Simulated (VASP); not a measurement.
# C (Fm-3m) in VASP: further runs, part 2 of 2

VASP 6.6.1. Earlier steps stand in the parts before.

### 4 Single point, LDA (functional lda, volume scaled by 1.04)

INCAR reads:

```
PREC = Accurate
ENCUT = 600
EDIFF = 1E-6
ISMEAR = -1
SIGMA = 0.03
LREAL = F
LASPH = T
NELM = 120
ALGO = Normal
ISIF = 2
LWAVE = F
LCHARG = T
GGA = CA
LELF = T
LVHAR = T
NBANDS = 8
GGA_COMPAT = F
```

KPOINTS reads:

```
regular mesh
0
Gamma
  16 16 16
```

POSCAR reads:

```
C
1.0
    0.0000000000      1.5632670684      1.5632670684
    1.5632670684      0.0000000000      1.5632670684
    1.5632670684      1.5632670684      0.0000000000
C
1
Direct
    0.0000000000      0.0000000000      0.0000000000
```

Potentials or basis: VASP PAW LDA potentials, release 64 (C).

Run with:

```sh
> cat potpaw_LDA.64/C/POTCAR > POTCAR
> mpirun -np 1 vasp_std > vasp.out
```

OUTCAR:

```text
PREC = Accurate
   ENCUT = 600
   EDIFF = 1E-6
   ISMEAR = -1
   LREAL = F
   LASPH = T
   NELM = 120
   ISIF = 2
   GGA = CA

 ion  position               nearest neighbor table
   1  0.000  0.000  0.000-

  LATTYP: Found a face centered cubic cell.
 ALAT       =     3.1265341368

  Lattice vectors:

 A1 = (   0.0000000000,   1.5632670684,   1.5632670684)
 A2 = (   1.5632670684,   0.0000000000,   1.5632670684)
 A3 = (   1.5632670684,   1.5632670684,   0.0000000000)

Analysis of symmetry for initial positions (statically):
=====================================================================
 Subroutine PRICEL returns:
 Original cell was already a primitive cell.

 Routine SETGRP: Setting up the symmetry group for a
 face centered cubic supercell.

 Subroutine GETGRP returns: Found 48 space group operations
 (whereof 48 operations were pure point group operations)
 out of a pool of 48 trial point group operations.

The static configuration has the point symmetry O_h .

Analysis of symmetry for dynamics (positions and initial velocities):
[... 152 lines left out ...]
  ---------------------------------------------------
  free energy    TOTEN  =        -5.47415765 eV

  energy without entropy =       -5.47247536  energy(sigma->0) =       -5.47331651

 E-fermi :   7.0432     XC(G=0): -12.6050

 val. band max:        7.0368392343   @ k =  -0.3750   0.2500   0.0000
 cond. band min:       7.0554384208   @ k =  -0.4375   0.3125   0.0625
 fundamental gap:      0.0185991865
 Fermi energy:         7.0431829875

 k-point     1 :       0.0000    0.0000    0.0000
  band No.  band energies     occupation
      1     -11.0457      2.00000
      2      14.5285      0.00000
      3      14.5285      0.00000
      4      14.5285      0.00000
      5      36.4503      0.00000
      6      36.4503      0.00000
      7      36.4503      0.00000
      8      36.7505      0.00000
[... 243 lines left out ...]
 k-point    24 :      -0.0625    0.0625    0.0000
  band No.  band energies     occupation
      1     -10.6445      2.00000
      2      13.6048      0.00000
      3      13.9340      0.00000
      4      14.5034      0.00000
      5      33.7076      0.00000
      6      36.5362      0.00000
      7      36.9231      0.00000
      8      37.1295      0.00000

 [... further k-points ...]
[... 5 lines left out ...]
  --------------------------------------------------------------------------------------
  -------------------------------------------------------------------------------------
  Total       -0.7359648     -0.7359648     -0.7359648     -0.0000000     -0.0000000     -0.0000000
  in kB     -154.3256446   -154.3256446   -154.3256446     -0.0000000     -0.0000000     -0.0000000
  external PRESSURE =    -154.3256446 kB  Pullay stress =       0.0000000 kB

 VOLUME and BASIS-vectors are now :
 -----------------------------------------------------------------------------
  energy-cutoff  :      600.00
  volume of cell :        7.64
      direct lattice vectors                 reciprocal lattice vectors
     0.000000000  1.563267068  1.563267068    -0.319842981  0.319842981  0.319842981
     1.563267068  0.000000000  1.563267068     0.319842981 -0.319842981  0.319842981
     1.563267068  1.563267068  0.000000000     0.319842981  0.319842981 -0.319842981

 POSITION                                       TOTAL-FORCE (eV/Angst)
 -----------------------------------------------------------------------------------
      0.00000      0.00000      0.00000         0.000000     -0.000000     -0.000000
 -----------------------------------------------------------------------------------
    total drift:                                0.000000     -0.000000     -0.000000

  FREE ENERGIE OF THE ION-ELECTRON SYSTEM (eV)
  ---------------------------------------------------
  free  energy   TOTEN  =        -5.4741576465 eV

  energy  without entropy=       -5.4724753637  energy(sigma->0) =       -5.47331651
```

OSZICAR:

```text
N       E                     dE             d eps       ncg     rms          rms(c)
DAV:   1    -0.347299607020E+01   -0.34730E+01   -0.25325E+03  2456   0.530E+02
DAV:   2    -0.546647531161E+01   -0.19935E+01   -0.19058E+01  3120   0.317E+01
DAV:   3    -0.547713958196E+01   -0.10664E-01   -0.10655E-01  2456   0.241E+00
DAV:   4    -0.547714500504E+01   -0.54231E-05   -0.54229E-05  3408   0.544E-02
DAV:   5    -0.547714500599E+01   -0.94988E-09   -0.13942E-08  2504   0.466E-04    0.775E-01
DAV:   6    -0.547482155581E+01    0.23235E-02   -0.22282E-03  2352   0.256E-01    0.432E-01
DAV:   7    -0.547415747958E+01    0.66408E-03   -0.26278E-03  2360   0.283E-01    0.421E-02
DAV:   8    -0.547415768318E+01   -0.20360E-06   -0.37309E-05  2440   0.466E-02    0.566E-03
DAV:   9    -0.547415764645E+01    0.36729E-07   -0.12231E-07  2040   0.350E-03
   1 F= -.54741576E+01 E0= -.54733165E+01  d E =-.168228E-02
```

Wall time 4.2 s (1 thread of AMD EPYC 9R45 (Zen 5), shared host); peak memory 0.08 GiB.

Results:

| Property | Result |
| --- | --- |
| Free energy | -5.4742 eV |
| Pressure | -15.4 GPa |
| Band gap on the k mesh | zero (band 2 reaches 14.53 eV, above the bottom of band 3 at 3.71 eV) |

Levels at points of the mesh, in eV from the Fermi level:
```
           k point  band 1  band 2  band 3  band 4  band 5  band 6  band 7
(0.00, 0.00, 0.00)  -18.09    7.49    7.49    7.49   29.41   29.41   29.41
(0.50, 0.00, 0.00)   -9.14   -8.26    5.88    5.88   23.90   26.91   26.91
(0.50, 0.50, 0.00)   -6.46   -5.41    2.11    2.11   14.41   16.11   35.64
```

### 5 Single point, r2SCAN

POSCAR reads:

```
C
1.0
    0.0000000000      1.5429626004      1.5429626004
    1.5429626004      0.0000000000      1.5429626004
    1.5429626004      1.5429626004      0.0000000000
C
1
Direct
    0.0000000000      0.0000000000      0.0000000000
```

INCAR.step1 reads:

```
  ALGO = Normal
  EDIFF = 1E-5
  ENCUT = 660
  GGA = PE
  GGA_COMPAT = False
  ISMEAR = -1
  LASPH = True
  LCHARG = False
  LREAL = False
  LWAVE = True
  NBANDS = 8
  NELM = 120
  PREC = Accurate
  SIGMA = 0.03
```

INCAR.step2 reads:

```
  ALGO = Normal
  EDIFF = 1E-6
  ENCUT = 660
  GGA_COMPAT = False
  ISIF = 2
  ISMEAR = -1
  ISTART = 1
  LASPH = True
  LCHARG = True
  LELF = True
  LMIXTAU = True
  LREAL = False
  LVHAR = True
  LWAVE = False
  METAGGA = R2SCAN
  NBANDS = 8
  NELM = 120
  PREC = Accurate
  SIGMA = 0.03
```

KPOINTS reads:

```
k-points
0
Gamma
  16 16 16
```

Potentials or basis: VASP PAW PBE potentials, release 64 (C).

Run with:

```sh
> cat potpaw_PBE.64/C/POTCAR > POTCAR
> cp INCAR.step1 INCAR
> mpirun -np 1 vasp_std > vasp.out
> cp INCAR.step2 INCAR
> mpirun -np 1 vasp_std > vasp.out
```

OUTCAR:

```text
EDIFF = 1E-6
   ENCUT = 660
   ISIF = 2
   ISMEAR = -1
   ISTART = 1
   LASPH = True
   LREAL = False
   METAGGA = R2SCAN
   NELM = 120
   PREC = Accurate

 ion  position               nearest neighbor table
   1  0.000  0.000  0.000-

  LATTYP: Found a face centered cubic cell.
 ALAT       =     3.0859252008

  Lattice vectors:

 A1 = (   0.0000000000,   1.5429626004,   1.5429626004)
 A2 = (   1.5429626004,   0.0000000000,   1.5429626004)
[... 441 lines left out ...]
      7      39.6050      0.00000
      8      40.1637      0.00000

 [... further k-points ...]

------------------------ aborting loop because EDIFF is reached ----------------------------------------

  FORCE on cell =-STRESS in cart. coord.  units (eV):
  Direction    XX          YY          ZZ          XY          YZ          ZX
  --------------------------------------------------------------------------------------
  -------------------------------------------------------------------------------------
  Total        0.0825619      0.0825619      0.0825619     -0.0000000      0.0000000      0.0000000
  in kB       18.0050405     18.0050405     18.0050405     -0.0000000      0.0000000      0.0000000
  external PRESSURE =      18.0050405 kB  Pullay stress =       0.0000000 kB

 VOLUME and BASIS-vectors are now :
 -----------------------------------------------------------------------------
  energy-cutoff  :      660.00
  volume of cell :        7.35
      direct lattice vectors                 reciprocal lattice vectors
     0.000000000  1.542962600  1.542962600    -0.324051924  0.324051924  0.324051924
     1.542962600  0.000000000  1.542962600     0.324051924 -0.324051924  0.324051924
     1.542962600  1.542962600  0.000000000     0.324051924  0.324051924 -0.324051924

 POSITION                                       TOTAL-FORCE (eV/Angst)
 -----------------------------------------------------------------------------------
      0.00000      0.00000      0.00000        -0.000000     -0.000000     -0.000000
 -----------------------------------------------------------------------------------
    total drift:                                0.000000     -0.000000      0.000000

  FREE ENERGIE OF THE ION-ELECTRON SYSTEM (eV)
  ---------------------------------------------------
  free  energy   TOTEN  =        -5.1289660291 eV

  energy  without entropy=       -5.1272783079  energy(sigma->0) =       -5.12812217
```

OUTCAR.step1:

```text
EDIFF = 1E-5
   ENCUT = 660
   GGA = PE
   ISMEAR = -1
   LASPH = True
[... 478 lines left out ...]

 POSITION                                       TOTAL-FORCE (eV/Angst)
 -----------------------------------------------------------------------------------
      0.00000      0.00000      0.00000        -0.000000     -0.000000     -0.000000
 -----------------------------------------------------------------------------------
    total drift:                               -0.000000     -0.000000     -0.000000

  FREE ENERGIE OF THE ION-ELECTRON SYSTEM (eV)
  ---------------------------------------------------
  free  energy   TOTEN  =        -4.6603831056 eV

  energy  without entropy=       -4.6588363665  energy(sigma->0) =       -4.65960974
```

OSZICAR.step1:

```text
N       E                     dE             d eps       ncg     rms          rms(c)
DAV:   1    -0.239026882368E+01   -0.23903E+01   -0.27865E+03  2464   0.582E+02
DAV:   2    -0.465135779118E+01   -0.22611E+01   -0.20028E+01  3184   0.343E+01
DAV:   3    -0.466045694859E+01   -0.90992E-02   -0.90949E-02  2488   0.240E+00
DAV:   4    -0.466046019088E+01   -0.32423E-05   -0.32416E-05  3424   0.441E-02
DAV:   5    -0.466046019088E+01    0.23306E-11   -0.36654E-09  2464   0.261E-04    0.806E-01
DAV:   6    -0.466007551085E+01    0.38468E-03   -0.12798E-03  2392   0.204E-01    0.464E-01
DAV:   7    -0.466035915903E+01   -0.28365E-03   -0.19672E-03  2488   0.260E-01    0.375E-02
DAV:   8    -0.466038337243E+01   -0.24213E-04   -0.46071E-05  2512   0.531E-02    0.689E-03
DAV:   9    -0.466038310559E+01    0.26684E-06   -0.13612E-07  1328   0.340E-03
   1 F= -.46603831E+01 E0= -.46596097E+01  d E =-.154674E-02
```

Wall time 22 s (1 thread of AMD EPYC 9R45 (Zen 5), shared host); peak memory 0.09 GiB.

Results:

```yaml
Free_energy: -5.1290 eV
Pressure: 1.8 GPa
Band_gap_on_the_k_mesh: zero (band 2 reaches 16.16 eV, above the bottom of band 3 at 3.90 eV)
```

Levels at points of the mesh, in eV from the Fermi level:
| k point | band 1 | band 2 | band 3 | band 4 | band 5 | band 6 | band 7 |
| --- | --- | --- | --- | --- | --- | --- | --- |
| (0.00, 0.00, 0.00) | -19.89 | 8.55 | 8.55 | 8.55 | 31.19 | 31.19 | 31.19 |
| (0.50, 0.00, 0.00) | -10.23 | -9.03 | 6.70 | 6.70 | 25.72 | 28.56 | 28.56 |
| (0.50, 0.50, 0.00) | -7.15 | -6.09 | 2.41 | 2.41 | 15.70 | 16.95 | 39.46 |

Caveat: the PAW data sets were made with another functional, which shifts forces and pressure a little.

### 6 Summary

```csv
level,potentials or basis,cell,cutoff (eV),gap on the mesh (eV),pressure (GPa)
LDA,"VASP PAW LDA potentials, release 64 (C)","a = 2.182 Å, angles 60.0°, 1 atom",520,none,-9.7
PBEsol,"VASP PAW PBE potentials, release 64 (C)","a = 2.182 Å, angles 60.0°, 1 atom",520,none,-6.9
LDA,"VASP PAW LDA potentials, release 64 (C)","a = 2.211 Å, angles 60.0°, 1 atom",600,none,-15.4
r2SCAN,"VASP PAW PBE potentials, release 64 (C)","a = 2.182 Å, angles 60.0°, 1 atom",660,none,1.8
```

Alike in all rows: task single point; no spin polarisation; k mesh 16 × 16 × 16; smearing fermi-dirac 0.03 eV.

Caveats: the PAW data sets were made with another functional, which shifts forces and pressure a little (some runs).

Total energies depend on the potentials used, so only differences within one code and one set of settings carry meaning.
